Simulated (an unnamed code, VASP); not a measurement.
# One calculation of TaS2, two programs

Contents of INCAR:

```
SYSTEM = TaS2
  ALGO = Normal
  DIPOL = 0.5 0.5 0.356
  EDIFF = 1E-6
  ENCUT = 400
  GGA = PE
  GGA_COMPAT = .False.
  IDIPOL = 3
  ISIF = 2
  ISMEAR = 0
  IVDW = 13
  LASPH = .True.
  LCHARG = .True.
  LDIPOL = .True.
  LELF = .True.
  LREAL = .False.
  LVACPOTAV = .True.
  LVHAR = .True.
  LWAVE = .False.
  NBANDS = 18
  NELM = 120
  NELMDL = -8
  PREC = Accurate
  SIGMA = 0.04
```

File KPOINTS:

```
k-points
0
Gamma
  12 12 1
  0 0 0
```

Contents of POSCAR:

```
TaS2
1.0
    3.2901700926      0.0000000000      0.0000000000
   -1.6450850463      2.8493708830      0.0000000000
    0.0000000000      0.0000000000     25.9000000000
S Ta
2 1
Direct
    0.6666666667      0.3333333333      0.2955661449
    0.6666666667      0.3333333333      0.4170654443
    0.3333333333      0.6666666667      0.3563179037
```

Input for the unnamed code:

```yaml
crystal:
  lattice:
    - [3.2901701846, 0.0, 0.0]
    - [-1.6450850923, 2.8493709627, 0.0]
    - [0.0, 0.0, 25.9]
  atoms:
    - { symbol: S, position: [0.6666666667, 0.3333333333, 0.295566152] }
    - { symbol: Ta, position: [0.3333333333, 0.6666666667, 0.3563179103] }
    - { symbol: S, position: [0.6666666667, 0.3333333333, 0.4170654492] }
basis:
  ecutwfc: 420
kpoints:
  mp_grid: { grid: [12, 12, 1] }
hamiltonian:
  xc: pbe
  dispersion: d4
  pseudopotentials: { kind: paw, paw: { folder: soft_1 } }
scf:
  occupations: { method: gaussian, width: 0.04 }
  n_extra_bands: 7
  max_iter: 160
output:
  forces: true
  eigenvalues: true
  write_density: true
  write_potential: true
  elf: true
  volumetric_format: npy
efield:
  axis: 3
  dipole_correction: true
```

Alike in both runs: task single point; functional PBE; dispersion D4; k mesh 12 × 12 × 1; occupations gaussian, width 0.04 eV; no spin polarisation.

```csv
,VASP,unnamed code
version,VASP 6.6.1,unnamed code
potentials or method,"VASP PAW PBE potentials, release 64 (S, Ta_pv), cutoff 400 eV","scalar-relativistic, plane waves, PAW"
valence electrons in the cell,23,25
```

```csv
,VASP,unnamed code,unnamed code less VASP
gap on the k mesh at the Fermi level (eV),none,none,-
rms of the force components (eV/Å),0.005,0.004,-0.0010
```

A gap of «none» marks a metal or a gap that the smearing closes. VASP's potentials hold 23 valence electrons a cell and the unnamed code's 25, so a difference there can come from the potentials and not from the codes. The unnamed code's warnings: xc potential rough in thin density.

Neither program's run includes spin-orbit coupling.

How long it took:

- unnamed code: 4.2 s of wall time on 2 threads of an Intel Xeon 6975P-C (Granite Rapids), started by `dft run input.yaml --threads 2 --pin off --max-ram 5120MiB --backend cpu --events-out ev --progress --plain --runs-dir out`.

Each run was timed once on a shared host, so it is rough. A run may also have computed things that aren't shown. The unnamed code was a development build. These times show the scale of the cost.
